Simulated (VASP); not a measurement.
# SnO (P1) in VASP: notebook

Runs on SnO. Level: PBEsol. Tasks: single point.

Everything below comes from runs of VASP 6.6.1. Logs are shortened: lines on timing, memory, paths and dates and some standing lists are left out, and cuts for length are marked.

## (1) The cell of the first run

The typed cell holds 4 atoms: a = 3.355 Å, b = 5.674 Å, c = 4.222 Å, α = 90.00°, β = 90.00°, γ = 90.00°.

## (2) Single point, PBEsol

The input, INCAR:

```
SYSTEM = SnO
PREC = Accurate
ENCUT = 600
EDIFF = 1E-6
ISMEAR = 0
SIGMA = 0.01
LREAL = .FALSE.
LASPH = .TRUE.
NELM = 120
ALGO = Normal
ISIF = 2
LWAVE = .FALSE.
LCHARG = .TRUE.
GGA = PS
LELF = .TRUE.
LVHAR = .TRUE.
NBANDS = 28
GGA_COMPAT = .FALSE.
```

The input, KPOINTS:

```
Automatic mesh
0
G
  4 2 3
  0 0 0
```

The input, POSCAR:

```
SnO
1.0
    3.3550050000      0.0000000000      0.0000000000
    0.0000000000      5.6741040000      0.0000000000
    0.0000000000      0.0000000000      4.2219700000
Sn O
2 2
Direct
    0.0011786587      0.2332100096      0.5136888731
    0.4990030180      0.7670144684      0.0125099988
    0.0002204621      0.8884658276      0.7331853909
    0.4984315336      0.1098685793      0.2411898898
```

Potentials or basis: VASP PAW PBE potentials, release 64 (Sn_d, O).

Launch:

```
cat potpaw_PBE.64/Sn_d/POTCAR potpaw_PBE.64/O/POTCAR > POTCAR
mpirun -np 1 vasp_std > vasp.out
```

OUTCAR:

```text
SYSTEM = SnO
   PREC = Accurate
   ENCUT = 600
   EDIFF = 1E-6
   ISMEAR = 0
   LREAL = .FALSE.
   LASPH = .TRUE.
   NELM = 120
   ISIF = 2
   GGA = PS

 ion  position               nearest neighbor table
   1  0.001  0.233  0.514-   4 2.14   4 2.16   3 2.16
   2  0.499  0.767  0.013-   3 2.16   3 2.17   4 2.17
   3  0.000  0.888  0.733-   2 2.16   1 2.16   2 2.17
   4  0.498  0.110  0.241-   1 2.14   1 2.16   2 2.17

  LATTYP: Found a simple orthorhombic cell.
 ALAT       =     3.3550050000
 B/A-ratio  =     1.2584094510
 C/A-ratio  =     1.6912356315

  Lattice vectors:

 A1 = (  -3.3550050000,   0.0000000000,   0.0000000000)
 A2 = (   0.0000000000,   0.0000000000,   4.2219700000)
 A3 = (   0.0000000000,   5.6741040000,   0.0000000000)

Analysis of symmetry for initial positions (statically):
=====================================================================
 Subroutine PRICEL returns:
 Original cell was already a primitive cell.

 Routine SETGRP: Setting up the symmetry group for a
 simple orthorhombic supercell.

 Subroutine GETGRP returns: Found  1 space group operations
 (whereof  1 operations were pure point group operations)
 out of a pool of  8 trial point group operations.

The static configuration has the point symmetry C_1 .

Analysis of symmetry for dynamics (positions and initial velocities):
=====================================================================
 Subroutine PRICEL returns:
 Original cell was already a primitive cell.

 Routine SETGRP: Setting up the symmetry group for a
 simple orthorhombic supercell.

 Subroutine GETGRP returns: Found  1 space group operations
 (whereof  1 operations were pure point group operations)
 out of a pool of  8 trial point group operations.

The dynamic configuration has the point symmetry C_1 .

 Subroutine INISYM returns: Found  1 space group operations
 (whereof  1 operations are pure point group operations),
 and found     1 'primitive' translations

----------------------------------------------------------------------------------------

                                     Primitive cell

  volume of cell :      80.3722

  direct lattice vectors                    reciprocal lattice vectors
     3.355005000  0.000000000  0.000000000     0.298062149  0.000000000  0.000000000
     0.000000000  5.674104000  0.000000000     0.000000000  0.176239279  0.000000000
     0.000000000  0.000000000  4.221970000     0.000000000  0.000000000  0.236856254

  length of vectors
     3.355005000  5.674104000  4.221970000     0.298062149  0.176239279  0.236856254

  position of ions in fractional coordinates (direct lattice)
     0.001178659  0.233210010  0.513688873
     0.499003018  0.767014468  0.012509999
     0.000220462  0.888465828  0.733185391
     0.498431534  0.109868579  0.241189890

  ion indices of the primitive-cell ions
   primitive index   ion index
                 1           1
                 2           2
                 3           3
                 4           4

----------------------------------------------------------------------------------------

 KPOINTS: Automatic mesh

Automatic generation of k-mesh.
 Grid dimensions read from file:
 generate k-points for:    4    2    3

 Generating k-lattice:

  Cartesian coordinates                     Fractional coordinates (reciprocal lattice)
     0.074515537  0.000000000  0.000000000     0.250000000  0.000000000  0.000000000
     0.000000000  0.088119640  0.000000000     0.000000000  0.500000000  0.000000000
     0.000000000  0.000000000  0.078952085     0.000000000  0.000000000  0.333333333

  Length of vectors
     0.074515537  0.088119640  0.078952085

  Shift w.r.t. Gamma in fractional coordinates (k-lattice)
     0.000000000  0.000000000  0.000000000

 Subroutine IBZKPT returns following result:
 ===========================================

 Found     14 irreducible k-points:

 Following reciprocal coordinates:
            Coordinates               Weight
  0.000000  0.000000  0.000000      1.000000
  0.250000  0.000000  0.000000      2.000000
  0.500000  0.000000  0.000000      1.000000
  0.000000  0.500000  0.000000      1.000000
  0.250000  0.500000  0.000000      2.000000
  0.500000  0.500000  0.000000      1.000000
  0.000000  0.000000  0.333333      2.000000
  0.250000  0.000000  0.333333      2.000000
  0.250000  0.000000 -0.333333      2.000000
  0.500000  0.000000  0.333333      2.000000
  0.000000  0.500000  0.333333      2.000000
  0.250000  0.500000  0.333333      2.000000
  0.250000  0.500000 -0.333333      2.000000
  0.500000  0.500000  0.333333      2.000000
   k-points           NKPTS =     14   k-points in BZ     NKDIM =     14   number of bands    NBANDS=     28
   number of dos      NEDOS =    301   number of ions     NIONS =      4
   total plane-waves  NPLWV =  48384
   dimension x,y,z NGX =    28 NGY =   48 NGZ =   36
   dimension x,y,z NGXF=    56 NGYF=   96 NGZF=   72
   ions per type =               2   2
   NGX,Y,Z   is equivalent  to a cutoff of  13.87, 14.06, 14.18 a.u.
   NGXF,Y,Z  is equivalent  to a cutoff of  27.75, 28.13, 28.35 a.u.
 SYSTEM =  SnO
   PREC   = accura    normal or accurate (medium, high low for compatibility)
   ISTART =      0    job   : 0-new  1-cont  2-samecut
   ICHARG =      2    charge: 1-file 2-atom 10-const
   ISPIN  =      1    spin polarized calculation?
   LNONCOLLINEAR =      F non collinear calculations
   LSORBIT =      F    spin-orbit coupling
   LASPH  =      T    aspherical Exc in radial PAW
   ENCUT  =  600.0 eV  44.10 Ry    6.64 a.u.   6.70 11.33  8.43*2*pi/ulx,y,z
   NELM   =    120;   NELMIN=  2; NELMDL= -5     # of ELM steps
   EDIFF  = 0.1E-05   stopping-criterion for ELM
   LREAL  =      F    real-space projection
   EDIFFG = 0.1E-04   stopping-criterion for IOM
   NSW    =      0    number of steps for IOM
   IBRION =     -1    ionic relax: 0-MD 1-quasi-New 2-CG
   NFREE  =      0    steps in history (QN), initial steepest desc. (CG)
   ISIF   =      2    stress and relaxation
   ISYM   =      2    0-nonsym 1-usesym 2-fastsym
   POTIM  = 0.5000    time-step for ionic-motion
   TEBEG  =    0.0;   TEEND  =   0.0 temperature during run
   PSTRESS=    0.0 pullay stress
   NELECT =      40.0000    total number of electrons
   NUPDOWN=      -1.0000    fix difference up-down
   EMIN   =  10.00;   EMAX   =-10.00  energy-range for DOS
   EFERMI =   0.00;   METHOD = LEGACY
   ISMEAR =     0;   SIGMA  =   0.01  broadening in eV -4-tet -1-fermi 0-gaus
   EFERMI_NEDOS =   21; number of points for ismear=-14 and -15
   IALGO  =     38    algorithm
   IMIX   =      4    mixing-type and parameters
     AMIX     =   0.40;   BMIX     =  1.00
     AMIX_MAG =   1.60;   BMIX_MAG =  1.00
  volume/ion in A,a.u.               =      20.09       135.59
  Fermi-wavevector in a.u.,A,eV,Ry     =   1.297357  2.451650 22.900458  1.683136
  Thomas-Fermi vector in A             =   2.428755
   LORBIT       =      0    0 simple, 1 ext, 2 COOP (PROOUT), +10 PAW based schemes
   GGA     = PS    functional components
   LHFCALC =     F    Hartree Fock is set to
   AEXX    =    0.0000 exact exchange contribution
   IVDW    =     0    specifies the selected vdW correction
   LEPSILON=     F    determine dielectric tensor
   LRPA    =     F    only Hartree local field effects (RPA)
 non-spin polarized calculation
 Gauss-broadening in eV      SIGMA  =   0.01
  energy-cutoff  :      600.00
  volume of cell :       80.37
 maximum number of plane-waves:      2719
 NGX is ok and might be reduce to    28

 number of electron      40.0000000 magnetization

 Free energy of the ion-electron system (eV)
  ---------------------------------------------------
  ext. energy  EPLUGINS =         0.00000000
  ---------------------------------------------------
  free energy    TOTEN  =       -23.80114672 eV

  energy without entropy =      -23.80114672  energy(sigma->0) =      -23.80114672

 E-fermi :   4.7803     XC(G=0):  -9.7717

 val. band max:        4.6870250377   @ k =   0.0000   0.0000   0.0000
 cond. band min:       6.2858668011   @ k =   0.0000   0.5000   0.3333
 fundamental gap:      1.5988417634
 Fermi energy:         4.7802737966

 k-point     1 :       0.0000    0.0000    0.0000
  band No.  band energies     occupation
      1     -16.4152      2.00000
      2     -16.1041      2.00000
      3     -16.0164      2.00000
      4     -15.9918      2.00000
      5     -15.9628      2.00000
      6     -15.9317      2.00000
[... 20 lines left out ...]
     27      13.3578      0.00000
     28      13.9875      0.00000

 k-point     2 :       0.2500    0.0000    0.0000
  band No.  band energies     occupation
      1     -16.4009      2.00000
      2     -16.1815      2.00000
      3     -16.0030      2.00000
      4     -15.9878      2.00000
      5     -15.9766      2.00000
      6     -15.9395      2.00000
[... 20 lines left out ...]
     27      12.9353      0.00000
     28      14.2482      0.00000

 k-point     3 :       0.5000    0.0000    0.0000
  band No.  band energies     occupation
      1     -16.3789      2.00000
      2     -16.3702      2.00000
      3     -15.9783      2.00000
      4     -15.9769      2.00000
      5     -15.9462      2.00000
      6     -15.9446      2.00000
[... 20 lines left out ...]
     27      13.9098      0.00000
     28      13.9335      0.00000

 k-point     4 :       0.0000    0.5000    0.0000
  band No.  band energies     occupation
      1     -16.4068      2.00000
      2     -16.1087      2.00000
      3     -16.0092      2.00000
      4     -15.9887      2.00000
      5     -15.9658      2.00000
      6     -15.9399      2.00000
[... 20 lines left out ...]
     27      14.1548      0.00000
     28      14.7965      0.00000

 k-point     5 :       0.2500    0.5000    0.0000
  band No.  band energies     occupation
      1     -16.4008      2.00000
      2     -16.1826      2.00000
      3     -16.0072      2.00000
      4     -15.9853      2.00000
      5     -15.9698      2.00000
      6     -15.9414      2.00000
[... 20 lines left out ...]
     27      13.5444      0.00000
     28      14.7577      0.00000

 k-point     6 :       0.5000    0.5000    0.0000
  band No.  band energies     occupation
      1     -16.3844      2.00000
      2     -16.3754      2.00000
      3     -15.9774      2.00000
      4     -15.9721      2.00000
      5     -15.9465      2.00000
      6     -15.9404      2.00000
[... 20 lines left out ...]
     27      13.1704      0.00000
     28      13.1841      0.00000

 k-point     7 :       0.0000    0.0000    0.3333
  band No.  band energies     occupation
      1     -16.3529      2.00000
      2     -16.1940      2.00000
      3     -16.0002      2.00000
      4     -15.9903      2.00000
      5     -15.9734      2.00000
      6     -15.9664      2.00000
[... 20 lines left out ...]
     27      14.5372      0.00000
     28      16.1307      0.00000

 k-point     8 :       0.2500    0.0000    0.3333
  band No.  band energies     occupation
      1     -16.3674      2.00000
      2     -16.2611      2.00000
      3     -16.0049      2.00000
      4     -15.9966      2.00000
      5     -15.9651      2.00000
      6     -15.9498      2.00000
[... 20 lines left out ...]
     27      14.2852      0.00000
     28      14.8668      0.00000

 k-point     9 :       0.2500    0.0000   -0.3333
  band No.  band energies     occupation
      1     -16.3664      2.00000
      2     -16.2621      2.00000
      3     -16.0046      2.00000
      4     -15.9970      2.00000
      5     -15.9647      2.00000
      6     -15.9500      2.00000
[... 20 lines left out ...]
     27      14.2770      0.00000
     28      14.8679      0.00000

 k-point    10 :       0.5000    0.0000    0.3333
  band No.  band energies     occupation
      1     -16.4001      2.00000
      2     -16.3919      2.00000
      3     -16.0000      2.00000
      4     -15.9971      2.00000
      5     -15.9343      2.00000
      6     -15.9209      2.00000
[... 20 lines left out ...]
     27      13.6753      0.00000
     28      13.6835      0.00000

 k-point    11 :       0.0000    0.5000    0.3333
  band No.  band energies     occupation
      1     -16.3491      2.00000
      2     -16.1973      2.00000
      3     -15.9975      2.00000
      4     -15.9906      2.00000
      5     -15.9766      2.00000
      6     -15.9717      2.00000
[... 20 lines left out ...]
     27      14.4248      0.00000
     28      14.7715      0.00000

 k-point    12 :       0.2500    0.5000    0.3333
  band No.  band energies     occupation
      1     -16.3638      2.00000
      2     -16.2557      2.00000
      3     -16.0086      2.00000
      4     -15.9954      2.00000
      5     -15.9630      2.00000
      6     -15.9494      2.00000
[... 20 lines left out ...]
     27      14.8377      0.00000
     28      14.9581      0.00000

 k-point    13 :       0.2500    0.5000   -0.3333
  band No.  band energies     occupation
      1     -16.3629      2.00000
      2     -16.2567      2.00000
      3     -16.0083      2.00000
      4     -15.9957      2.00000
      5     -15.9627      2.00000
      6     -15.9497      2.00000
[... 20 lines left out ...]
     27      14.8385      0.00000
     28      14.9618      0.00000

 k-point    14 :       0.5000    0.5000    0.3333
  band No.  band energies     occupation
      1     -16.3948      2.00000
      2     -16.3866      2.00000
      3     -15.9930      2.00000
      4     -15.9913      2.00000
      5     -15.9350      2.00000
      6     -15.9301      2.00000
[... 20 lines left out ...]
     27      14.6121      0.00000
     28      14.6579      0.00000

------------------------ aborting loop because EDIFF is reached ----------------------------------------

  FORCE on cell =-STRESS in cart. coord.  units (eV):
  Direction    XX          YY          ZZ          XY          YZ          ZX
  --------------------------------------------------------------------------------------
  -------------------------------------------------------------------------------------
  Total       -1.8674413     -1.8214939     -1.4666541     -0.0376350     -0.0537886     -0.0289033
  in kB      -37.2264763    -36.3105384    -29.2369912     -0.7502350     -1.0722487     -0.5761725
  external PRESSURE =     -34.2580020 kB  Pullay stress =       0.0000000 kB

 VOLUME and BASIS-vectors are now :
 -----------------------------------------------------------------------------
  energy-cutoff  :      600.00
  volume of cell :       80.37
      direct lattice vectors                 reciprocal lattice vectors
     3.355005000  0.000000000  0.000000000     0.298062149  0.000000000  0.000000000
     0.000000000  5.674104000  0.000000000     0.000000000  0.176239279  0.000000000
     0.000000000  0.000000000  4.221970000     0.000000000  0.000000000  0.236856254

 POSITION                                       TOTAL-FORCE (eV/Angst)
 -----------------------------------------------------------------------------------
      0.00395      1.32326      2.16878        -0.049421     -0.409259     -0.033718
      1.67416      4.35212      0.05282         0.018238      0.432373     -0.094992
      0.00074      5.04125      3.09549        -0.024265      0.208077      0.185413
      1.67224      0.62341      1.01830         0.055448     -0.231190     -0.056703
 -----------------------------------------------------------------------------------
    total drift:                               -0.000068     -0.000155     -0.000092

  FREE ENERGIE OF THE ION-ELECTRON SYSTEM (eV)
  ---------------------------------------------------
  free  energy   TOTEN  =       -23.8011467217 eV

  energy  without entropy=      -23.8011467217  energy(sigma->0) =      -23.80114672
```

Wall time 79 s (1 thread of Intel Xeon 8481C, shared host); peak memory 0.22 GiB.

What came out:

```yaml
Free_energy: -23.8011 eV
Pressure: -3.4 GPa
Largest_force: 0.443 eV/Å
Band_gap_on_the_k_mesh: 1.60 eV (least direct gap 2.56 eV)
```

Forces on the atoms (eV/Å):
```
Sn  -0.049 -0.409 -0.034
Sn   0.018  0.432 -0.095
O   -0.024  0.208  0.185
O    0.055 -0.231 -0.057
```

Levels at points of the mesh, in eV from the valence-band top:
| k point | band 16 | band 17 | band 18 | band 19 | band 20 | band 21 | band 22 | band 23 | band 24 | band 25 |
| --- | --- | --- | --- | --- | --- | --- | --- | --- | --- | --- |
| (0.00, 0.00, 0.00) | -3.78 | -3.44 | -2.62 | -2.03 | 0.00 | 2.62 | 3.11 | 5.78 | 5.86 | 7.99 |
| (0.50, 0.00, 0.00) | -4.40 | -2.55 | -2.53 | -1.24 | -1.23 | 2.52 | 2.60 | 5.41 | 5.44 | 6.44 |
| (0.00, 0.50, 0.00) | -4.01 | -3.75 | -2.65 | -1.57 | -1.33 | 3.26 | 3.86 | 4.78 | 4.95 | 6.89 |
| (0.50, 0.50, 0.00) | -4.25 | -2.63 | -2.59 | -0.90 | -0.89 | 1.83 | 1.85 | 6.20 | 6.24 | 7.05 |

Caveat: the k points lie up to 0.55 Å⁻¹ apart; the PAW data sets were made with another functional, which shifts forces and pressure a little; spin-orbit coupling is left out, which moves the levels of the heavy elements. A k mesh can miss the band edges.

[end of part 1 of 2]
